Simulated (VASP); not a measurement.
# O (P-1) in VASP: single point with PBEsol

Aim: the single point of O with PBEsol.

Program: VASP 6.6.1. These are calculated values, not measurements. Logs are shortened: lines on timing, memory, paths and dates and some standing lists are left out, and cuts for length are marked.

## (1) The cell of the first run

The typed cell holds 2 atoms: a = 4.203 Å, b = 4.203 Å, c = 4.203 Å, α = 46.97°, β = 46.97°, γ = 46.97°.

## (2) Single point, PBEsol

INCAR reads:

```
  PREC = Accurate
  ENCUT = 600
  EDIFF = 1E-6
  ISMEAR = -1
  SIGMA = 0.05
  LREAL = F
  LASPH = T
  NELM = 120
  ALGO = Normal
  ISIF = 2
  LWAVE = F
  LCHARG = T
  GGA = PS
  LELF = T
  LVHAR = T
  NBANDS = 13
  GGA_COMPAT = F
```

KPOINTS reads:

```
Automatic mesh
0
Gamma
  5 5 5
```

POSCAR reads:

```
O
1.0
    1.6749479049      0.9670316238      3.7319995215
   -1.6749479049      0.9670316238      3.7319995215
    0.0000000000     -1.9340632475      3.7319995215
O
2
Direct
    0.0647650000      0.0082430000      0.0789470000
    0.9277110000      0.9674710000      0.9103390000
```

Potentials or basis: VASP PAW PBE potentials, release 64 (O).

Launch:

```
cat potpaw_PBE.64/O/POTCAR > POTCAR
mpirun -np 1 vasp_std > vasp.out
```

OUTCAR:

```text
PREC = Accurate
   ENCUT = 600
   EDIFF = 1E-6
   ISMEAR = -1
   LREAL = F
   LASPH = T
   NELM = 120
   ISIF = 2
   GGA = PS

 ion  position               nearest neighbor table
   1  0.065  0.008  0.079-   2 1.31
   2  0.928  0.967  0.910-   1 1.31

  LATTYP: Found a trigonal (rhomboedric) cell.
 ALAT       =     4.2033820995
 COS(alpha) =     0.6824333683

  Lattice vectors:

 A1 = (   1.6749479049,   0.9670316238,   3.7319995215)
 A2 = (  -1.6749479049,   0.9670316238,   3.7319995215)
 A3 = (   0.0000000000,  -1.9340632475,   3.7319995215)

Analysis of symmetry for initial positions (statically):
=====================================================================
 Subroutine PRICEL returns:
 Original cell was already a primitive cell.

 Routine SETGRP: Setting up the symmetry group for a
 trigonal (rhombohedral) supercell.

 Subroutine GETGRP returns: Found  2 space group operations
 (whereof  1 operations were pure point group operations)
 out of a pool of 12 trial point group operations.

The static configuration has the point symmetry C_1 .
 The point group associated with its full space group is S_2 .

Analysis of symmetry for dynamics (positions and initial velocities):
=====================================================================
 Subroutine PRICEL returns:
 Original cell was already a primitive cell.

 Routine SETGRP: Setting up the symmetry group for a
 trigonal (rhombohedral) supercell.

 Subroutine GETGRP returns: Found  2 space group operations
 (whereof  1 operations were pure point group operations)
 out of a pool of 12 trial point group operations.

The dynamic configuration has the point symmetry C_1 .
 The point group associated with its full space group is S_2 .

 Subroutine INISYM returns: Found  2 space group operations
 (whereof  1 operations are pure point group operations),
 and found     1 'primitive' translations

----------------------------------------------------------------------------------------

                                     Primitive cell

  volume of cell :      36.2689

  direct lattice vectors                    reciprocal lattice vectors
     1.674947905  0.967031624  3.731999522     0.298516747  0.172348724  0.089317625
    -1.674947905  0.967031624  3.731999522    -0.298516747  0.172348724  0.089317625
     0.000000000 -1.934063247  3.731999522     0.000000000 -0.344697449  0.089317625

  length of vectors
     4.203382099  4.203382099  4.203382099     0.356081408  0.356081408  0.356081408

[... 84 lines left out ...]
   IBRION =     -1    ionic relax: 0-MD 1-quasi-New 2-CG
   NFREE  =      0    steps in history (QN), initial steepest desc. (CG)
   ISIF   =      2    stress and relaxation
   ISYM   =      2    0-nonsym 1-usesym 2-fastsym
   POTIM  = 0.5000    time-step for ionic-motion
   TEBEG  =    0.0;   TEEND  =   0.0 temperature during run
   PSTRESS=    0.0 pullay stress
   NELECT =      12.0000    total number of electrons
   NUPDOWN=      -1.0000    fix difference up-down
   EMIN   =  10.00;   EMAX   =-10.00  energy-range for DOS
   EFERMI =   0.00;   METHOD = LEGACY
   ISMEAR =    -1;   SIGMA  =   0.05  broadening in eV -4-tet -1-fermi 0-gaus
   EFERMI_NEDOS =   21; number of points for ismear=-14 and -15
   IALGO  =     38    algorithm
   IMIX   =      4    mixing-type and parameters
     AMIX     =   0.40;   BMIX     =  1.00
     AMIX_MAG =   1.60;   BMIX_MAG =  1.00
  volume/ion in A,a.u.               =      18.13       122.38
  Fermi-wavevector in a.u.,A,eV,Ry     =   1.132288  2.139714 17.443710  1.282077
  Thomas-Fermi vector in A             =   2.268989
   LORBIT       =      0    0 simple, 1 ext, 2 COOP (PROOUT), +10 PAW based schemes
   GGA     = PS    functional components
   LHFCALC =     F    Hartree Fock is set to
   AEXX    =    0.0000 exact exchange contribution
   IVDW    =     0    specifies the selected vdW correction
   LEPSILON=     F    determine dielectric tensor
   LRPA    =     F    only Hartree local field effects (RPA)
 non-spin polarized calculation
  energy-cutoff  :      600.00
  volume of cell :       36.27
 maximum number of plane-waves:      1227
 NGX is ok and might be reduce to    36

 number of electron      11.9999999 magnetization

 Free energy of the ion-electron system (eV)
  ---------------------------------------------------
  ext. energy  EPLUGINS =         0.00000000
  ---------------------------------------------------
  free energy    TOTEN  =        -9.33371542 eV

  energy without entropy =       -9.28720539  energy(sigma->0) =       -9.31046040

 E-fermi :  -2.6385     XC(G=0):  -7.4046

 val. band max:       -2.6608164881   @ k =   0.2000   0.2000  -0.0000
 cond. band min:      -2.6364561984   @ k =   0.4000   0.2000  -0.2000
 fundamental gap:      0.0243602897
 Fermi energy:        -2.6384749866

 k-point     1 :       0.0000    0.0000    0.0000
  band No.  band energies     occupation
      1     -26.7556      2.00000
      2     -16.4079      2.00000
      3      -9.6341      2.00000
      4      -7.6099      2.00000
      5      -7.5714      2.00000
      6      -2.4860      0.09047
      7      -2.4424      0.03884
      8       4.3543      0.00000
      9       5.4975      0.00000
     10      11.7774      0.00000
     11      13.1227      0.00000
     12      15.7282      0.00000
     13      16.3713      0.00000
[... 354 lines left out ...]
  band No.  band energies     occupation
      1     -26.6625      2.00000
      2     -16.4186      2.00000
      3      -9.3379      2.00000
      4      -8.1649      2.00000
      5      -7.8310      2.00000
      6      -2.8404      1.96537
      7      -2.6652      1.26103
      8       5.1233      0.00000
      9       6.5824      0.00000
     10      11.6139      0.00000
     11      12.5600      0.00000
     12      13.4913      0.00000
     13      14.5366      0.00000

 [... further k-points ...]
[... 5 lines left out ...]
  --------------------------------------------------------------------------------------
  -------------------------------------------------------------------------------------
  Total       -0.9360273     -0.8910962     -6.1182671      0.0774836      0.8690535     -0.9219424
  in kB      -41.3489309    -39.3641027   -270.2739583      3.4228316     38.3903679    -40.7267304
  external PRESSURE =    -116.9956640 kB  Pullay stress =       0.0000000 kB

 VOLUME and BASIS-vectors are now :
 -----------------------------------------------------------------------------
  energy-cutoff  :      600.00
  volume of cell :       36.27
      direct lattice vectors                 reciprocal lattice vectors
     1.674947905  0.967031624  3.731999522     0.298516747  0.172348724  0.089317625
    -1.674947905  0.967031624  3.731999522    -0.298516747  0.172348724  0.089317625
     0.000000000 -1.934063247  3.731999522     0.000000000 -0.344697449  0.089317625

 POSITION                                       TOTAL-FORCE (eV/Angst)
 -----------------------------------------------------------------------------------
      0.09467     -0.08209      0.56710        -0.755773      0.716807     -4.487215
     -0.06660      0.07205     10.47020         0.755773     -0.716807      4.487215
 -----------------------------------------------------------------------------------
    total drift:                                0.000002      0.000001      0.000008

  FREE ENERGIE OF THE ION-ELECTRON SYSTEM (eV)
  ---------------------------------------------------
  free  energy   TOTEN  =        -9.3337154202 eV

  energy  without entropy=       -9.2872053874  energy(sigma->0) =       -9.31046040
```

Run time: 33 s. Hardware: 1 thread of Intel Xeon Platinum 8488C (Sapphire Rapids), shared host; peak memory 0.19 GiB.

Results:

- Free energy: -9.3337 eV
- Pressure: -11.7 GPa
- Largest force: 4.607 eV/Å
- Band gap on the k mesh: zero (bands 6 and 7 overlap by 0.36 eV)

Forces on the atoms (eV/Å):
```
O   -0.756  0.717 -4.487
O    0.756 -0.717  4.487
```

Stress tensor (GPa, compression positive):
```
 -4.13   0.34  -4.07
  0.34  -3.94   3.84
 -4.07   3.84 -27.03
```

Levels at points of the mesh, in eV from the Fermi level:
```csv
k point,band 3,band 4,band 5,band 6,band 7,band 8,band 9,band 10
"(0.00, 0.00, 0.00)",-7.00,-4.97,-4.93,0.15,0.20,6.99,8.14,14.42
```

Caveat: the k points lie up to 0.45 Å⁻¹ apart; spin is off for a triplet molecule; this functional lacks dispersion, which holds the molecules together, so the pressure and a relaxed volume are unreliable; the PAW data sets were made with another functional, which shifts forces and pressure a little.

The gap in the log of VASP goes by the Fermi energy; the results here count the filled bands.